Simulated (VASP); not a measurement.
# AlN in VASP: single point with PBE

Aim: the single point of AlN with PBE.

All numbers are computed with VASP 6.6.1; they aren't measurements. Logs are shortened: lines on timing, memory, paths and dates and some standing lists are left out, and cuts for length are marked.

**1. The cell of the first run**

The typed cell holds 4 atoms: a = 3.130 Å, b = 3.130 Å, c = 5.017 Å, α = 90.00°, β = 90.00°, γ = 120.00°.

**2. Single point, PBE**

The input, INCAR:

```
PREC = Accurate
ENCUT = 600
EDIFF = 1E-6
ISMEAR = -1
SIGMA = 0.01
LREAL = F
LASPH = T
NELM = 120
ALGO = Normal
ISIF = 2
LWAVE = F
LCHARG = F
GGA = PE
NBANDS = 16
GGA_COMPAT = F
```

The input, KPOINTS:

```
regular mesh
0
Gamma
  10 10 6
```

The input, POSCAR:

```
AlN
1.0
    3.1297569564      0.0000000289      0.0000000000
   -1.5648785032      2.7104490175      0.0000000000
    0.0000000000      0.0000000000      5.0174032965
Al N
2 2
Direct
    0.6671045717      0.3329325196      0.5000248651
    0.3329325188      0.6671045717      1.0000248649
    0.6639229735      0.3360399342      0.8799751345
    0.3360399335      0.6639229735      0.3799751347
```

Potentials or basis: VASP PAW PBE potentials, release 64 (Al, N).

Launch:

```sh
> cat potpaw_PBE.64/Al/POTCAR potpaw_PBE.64/N/POTCAR > POTCAR
> mpirun -np 1 vasp_std > vasp.out
```

OUTCAR:

```text
PREC = Accurate
   ENCUT = 600
   EDIFF = 1E-6
   ISMEAR = -1
   LREAL = F
   LASPH = T
   NELM = 120
   ISIF = 2
   GGA = PE

 ion  position               nearest neighbor table
   1  0.667  0.333  0.500-   4 1.89   3 1.91   4 1.91   4 1.91   2 3.09   2 3.09   2 3.09   2 3.09
                             2 3.09   2 3.09
   2  0.333  0.667  0.000-   3 1.89   4 1.91   3 1.91   3 1.91   1 3.09   1 3.09   1 3.09   1 3.09
                             1 3.09   1 3.09
   3  0.664  0.336  0.880-   2 1.89   1 1.91   2 1.91   2 1.91
   4  0.336  0.664  0.380-   1 1.89   2 1.91   1 1.91   1 1.91

  LATTYP: Found a hexagonal cell.
 ALAT       =     3.1297569564
 C/A-ratio  =     1.6031287306

  Lattice vectors:

 A1 = (   3.1297569564,   0.0000000289,   0.0000000000)
 A2 = (  -1.5648785032,   2.7104490175,   0.0000000000)
 A3 = (   0.0000000000,   0.0000000000,   5.0174032965)

Analysis of symmetry for initial positions (statically):
=====================================================================
 Subroutine PRICEL returns:
 Original cell was already a primitive cell.

 Routine SETGRP: Setting up the symmetry group for a
 hexagonal supercell.

 Subroutine GETGRP returns: Found  2 space group operations
 (whereof  1 operations were pure point group operations)
 out of a pool of 24 trial point group operations.

The static configuration has the point symmetry C_1 .
 The point group associated with its full space group is C_1h.

Analysis of symmetry for dynamics (positions and initial velocities):
=====================================================================
 Subroutine PRICEL returns:
 Original cell was already a primitive cell.

 Routine SETGRP: Setting up the symmetry group for a
 hexagonal supercell.

 Subroutine GETGRP returns: Found  2 space group operations
 (whereof  1 operations were pure point group operations)
 out of a pool of 24 trial point group operations.

The dynamic configuration has the point symmetry C_1 .
 The point group associated with its full space group is C_1h.

 Subroutine INISYM returns: Found  2 space group operations
 (whereof  1 operations are pure point group operations),
 and found     1 'primitive' translations

----------------------------------------------------------------------------------------

                                     Primitive cell

  volume of cell :      42.5629

  direct lattice vectors                    reciprocal lattice vectors
     3.129756956  0.000000029  0.000000000     0.319513626  0.184471282  0.000000000
    -1.564878503  2.710449017  0.000000000    -0.000000003  0.368942558  0.000000000
     0.000000000  0.000000000  5.017403297     0.000000000  0.000000000  0.199306283

  length of vectors
     3.129756956  3.129756956  5.017403297     0.368942558  0.368942558  0.199306283

  position of ions in fractional coordinates (direct lattice)
     0.667104572  0.332932520  0.500024865
     0.332932519  0.667104572  0.000024865
     0.663922974  0.336039934  0.879975135
     0.336039933  0.663922974  0.379975135

  ion indices of the primitive-cell ions
   primitive index   ion index
                 1           1
                 2           2
                 3           3
                 4           4

----------------------------------------------------------------------------------------

 KPOINTS: regular mesh

Automatic generation of k-mesh.
 Grid dimensions read from file:
 generate k-points for:   10   10    6

 Generating k-lattice:

  Cartesian coordinates                     Fractional coordinates (reciprocal lattice)
     0.031951363  0.018447128  0.000000000     0.100000000  0.000000000  0.000000000
    -0.000000000  0.036894256  0.000000000     0.000000000  0.100000000  0.000000000
     0.000000000  0.000000000  0.033217714     0.000000000  0.000000000  0.166666667

  Length of vectors
     0.036894256  0.036894256  0.033217714

  Shift w.r.t. Gamma in fractional coordinates (k-lattice)
     0.000000000  0.000000000  0.000000000

 Subroutine IBZKPT returns following result:
 ===========================================

 Found    172 irreducible k-points:

 Following reciprocal coordinates:
            Coordinates               Weight
  0.000000  0.000000  0.000000      1.000000
  0.100000  0.000000  0.000000      4.000000
 -0.100000  0.100000  0.000000      2.000000
  0.200000  0.000000  0.000000      4.000000
 -0.200000  0.200000  0.000000      2.000000
  0.300000  0.000000  0.000000      4.000000
[... 16 lines left out ...]
  0.200000  0.200000  0.000000      2.000000
 -0.200000  0.400000  0.000000      4.000000
 [... further k-points ...]
   k-points           NKPTS =    172   k-points in BZ     NKDIM =    172   number of bands    NBANDS=     16
   number of dos      NEDOS =    301   number of ions     NIONS =      4
   total plane-waves  NPLWV =  31360
   dimension x,y,z NGX =    28 NGY =   28 NGZ =   40
   dimension x,y,z NGXF=    56 NGYF=   56 NGZF=   80
   ions per type =               2   2
   NGX,Y,Z   is equivalent  to a cutoff of  14.87, 14.87, 13.25 a.u.
   NGXF,Y,Z  is equivalent  to a cutoff of  29.75, 29.75, 26.51 a.u.
 SYSTEM =  unknown system
   PREC   = accura    normal or accurate (medium, high low for compatibility)
   ISTART =      0    job   : 0-new  1-cont  2-samecut
   ICHARG =      2    charge: 1-file 2-atom 10-const
   ISPIN  =      1    spin polarized calculation?
   LNONCOLLINEAR =      F non collinear calculations
   LSORBIT =      F    spin-orbit coupling
   LASPH  =      T    aspherical Exc in radial PAW
   ENCUT  =  600.0 eV  44.10 Ry    6.64 a.u.   6.25  6.25 10.02*2*pi/ulx,y,z
   NELM   =    120;   NELMIN=  2; NELMDL= -5     # of ELM steps
   EDIFF  = 0.1E-05   stopping-criterion for ELM
   LREAL  =      F    real-space projection
   EDIFFG = 0.1E-04   stopping-criterion for IOM
   NSW    =      0    number of steps for IOM
   IBRION =     -1    ionic relax: 0-MD 1-quasi-New 2-CG
   NFREE  =      0    steps in history (QN), initial steepest desc. (CG)
   ISIF   =      2    stress and relaxation
   ISYM   =      2    0-nonsym 1-usesym 2-fastsym
   POTIM  = 0.5000    time-step for ionic-motion
   TEBEG  =    0.0;   TEEND  =   0.0 temperature during run
   PSTRESS=    0.0 pullay stress
   NELECT =      16.0000    total number of electrons
   NUPDOWN=      -1.0000    fix difference up-down
   EMIN   =  10.00;   EMAX   =-10.00  energy-range for DOS
   EFERMI =   0.00;   METHOD = LEGACY
   ISMEAR =    -1;   SIGMA  =   0.01  broadening in eV -4-tet -1-fermi 0-gaus
   EFERMI_NEDOS =   21; number of points for ismear=-14 and -15
   IALGO  =     38    algorithm
   IMIX   =      4    mixing-type and parameters
     AMIX     =   0.40;   BMIX     =  1.00
     AMIX_MAG =   1.60;   BMIX_MAG =  1.00
  volume/ion in A,a.u.               =      10.64        71.81
  Fermi-wavevector in a.u.,A,eV,Ry     =   1.181511  2.232733 18.993310  1.395969
  Thomas-Fermi vector in A             =   2.317783
   LORBIT       =      0    0 simple, 1 ext, 2 COOP (PROOUT), +10 PAW based schemes
   GGA     = PE    functional components
   LHFCALC =     F    Hartree Fock is set to
   AEXX    =    0.0000 exact exchange contribution
   IVDW    =     0    specifies the selected vdW correction
   LEPSILON=     F    determine dielectric tensor
   LRPA    =     F    only Hartree local field effects (RPA)
 non-spin polarized calculation
  energy-cutoff  :      600.00
  volume of cell :       42.56
 maximum number of plane-waves:      1448
 NGX is ok and might be reduce to    28

 number of electron      15.9999998 magnetization

 Free energy of the ion-electron system (eV)
  ---------------------------------------------------
  ext. energy  EPLUGINS =         0.00000000
  ---------------------------------------------------
  free energy    TOTEN  =       -29.78006177 eV

  energy without entropy =      -29.78006177  energy(sigma->0) =      -29.78006177

 E-fermi :   6.1710     XC(G=0): -10.8289

 val. band max:        5.9435421261   @ k =   0.0000   0.0000   0.0000
 cond. band min:      10.0126003967   @ k =   0.0000   0.0000   0.0000
 fundamental gap:      4.0690582706
 Fermi energy:         6.1710281373

 k-point     1 :       0.0000    0.0000    0.0000
  band No.  band energies     occupation
      1      -9.1025      2.00000
      2      -7.0174      2.00000
      3       0.0508      2.00000
      4       5.0966      2.00000
      5       5.1703      2.00000
      6       5.7691      2.00000
[... 8 lines left out ...]
     15      18.8668      0.00000
     16      19.0399      0.00000

 k-point     2 :       0.1000    0.0000    0.0000
  band No.  band energies     occupation
      1      -8.9782      2.00000
      2      -6.9473      2.00000
      3       0.1998      2.00000
      4       4.5662      2.00000
      5       4.9589      2.00000
      6       5.2113      2.00000
[... 8 lines left out ...]
     15      18.8772      0.00000
     16      19.0282      0.00000

 k-point     3 :      -0.1000    0.1000    0.0000
  band No.  band energies     occupation
      1      -8.9777      2.00000
      2      -6.9478      2.00000
      3       0.2005      2.00000
      4       4.5339      2.00000
      5       5.0044      2.00000
      6       5.1898      2.00000
[... 8 lines left out ...]
     15      18.9551      0.00000
     16      18.9802      0.00000

 k-point     4 :       0.2000    0.0000    0.0000
  band No.  band energies     occupation
      1      -8.6217      2.00000
      2      -6.7644      2.00000
      3       0.6351      2.00000
      4       3.2611      2.00000
      5       4.1171      2.00000
      6       4.6101      2.00000
[... 8 lines left out ...]
     15      18.1258      0.00000
     16      18.5964      0.00000
[... 324 lines left out ...]
 k-point    22 :       0.5000    0.4000    0.0000
  band No.  band energies     occupation
      1      -7.2053      2.00000
      2      -6.5042      2.00000
      3       0.8130      2.00000
      4       1.9352      2.00000
      5       2.6250      2.00000
      6       3.5885      2.00000
[... 8 lines left out ...]
     15      18.5542      0.00000
     16      20.8298      0.00000

 k-point    23 :       0.2000    0.2000    0.0000
  band No.  band energies     occupation
      1      -7.8055      2.00000
      2      -6.4727      2.00000
      3       1.6910      2.00000
      4       2.0231      2.00000
      5       2.2463      2.00000
      6       3.8724      2.00000
[... 8 lines left out ...]
     15      18.2935      0.00000
     16      20.4314      0.00000

 k-point    24 :      -0.2000    0.4000    0.0000
  band No.  band energies     occupation
      1      -7.7988      2.00000
      2      -6.4813      2.00000
      3       1.7016      2.00000
      4       2.0505      2.00000
      5       2.2178      2.00000
      6       3.8549      2.00000
[... 8 lines left out ...]
     15      18.0889      0.00000
     16      20.3249      0.00000

 [... further k-points ...]

------------------------ aborting loop because EDIFF is reached ----------------------------------------

  FORCE on cell =-STRESS in cart. coord.  units (eV):
  Direction    XX          YY          ZZ          XY          YZ          ZX
  --------------------------------------------------------------------------------------
  -------------------------------------------------------------------------------------
  Total       -0.0315523     -0.2803286      0.1142320     -0.2154466     -0.0009195     -0.0005309
  in kB       -1.1877114    -10.5522999      4.2999911     -8.1099712     -0.0346128     -0.0199837
  external PRESSURE =      -2.4800068 kB  Pullay stress =       0.0000000 kB

 VOLUME and BASIS-vectors are now :
 -----------------------------------------------------------------------------
  energy-cutoff  :      600.00
  volume of cell :       42.56
      direct lattice vectors                 reciprocal lattice vectors
     3.129756956  0.000000029  0.000000000     0.319513626  0.184471282  0.000000000
    -1.564878503  2.710449017  0.000000000    -0.000000003  0.368942558  0.000000000
     0.000000000  0.000000000  5.017403297     0.000000000  0.000000000  0.199306283

 POSITION                                       TOTAL-FORCE (eV/Angst)
 -----------------------------------------------------------------------------------
      1.56688      0.90240      2.50883         0.114650     -0.067997     -0.094134
     -0.00194      1.80815      0.00012        -0.116212      0.065291     -0.094134
      1.55206      0.91082      4.41519         0.180354     -0.102324      0.094134
      0.01276      1.79953      1.90649        -0.178792      0.105029      0.094134
 -----------------------------------------------------------------------------------
    total drift:                                0.000001      0.000002      0.000470

  FREE ENERGIE OF THE ION-ELECTRON SYSTEM (eV)
  ---------------------------------------------------
  free  energy   TOTEN  =       -29.7800617696 eV

  energy  without entropy=      -29.7800617696  energy(sigma->0) =      -29.78006177
```

It took 3.7 min on 1 thread of AMD EPYC, shared host; peak memory 0.23 GiB.

What came out:

- Free energy: -29.7801 eV
- Pressure: -0.2 GPa
- Largest force: 0.228 eV/Å
- Band gap on the k mesh: 4.07 eV

Forces in eV/Å, atoms in the order of the input:
```
Al   0.115 -0.068 -0.094
Al  -0.116  0.065 -0.094
N    0.180 -0.102  0.094
N   -0.179  0.105  0.094
```

Levels at points of the mesh, in eV from the valence-band top:
```tsv
k point	band 4	band 5	band 6	band 7	band 8	band 9	band 10	band 11	band 12	band 13
(0.00, 0.00, 0.00)	-0.85	-0.77	-0.17	-0.16	0.00	4.07	6.53	10.46	11.02	11.10
(0.50, 0.00, 0.00)	-4.06	-3.30	-2.03	-1.70	-0.66	5.72	5.80	8.03	10.18	10.81
(0.50, 0.50, 0.00)	-4.15	-3.24	-2.00	-1.81	-0.63	5.75	5.88	8.09	10.15	10.82
(0.00, 0.00, 0.50)	-3.29	-0.52	-0.52	-0.47	-0.47	6.33	6.33	10.19	10.19	11.35
(0.50, 0.00, 0.50)	-5.49	-1.42	-1.42	-1.34	-1.34	5.28	5.28	9.17	9.17	11.64
(0.50, 0.50, 0.50)	-5.52	-1.39	-1.39	-1.31	-1.31	5.23	5.23	9.20	9.20	11.60
```
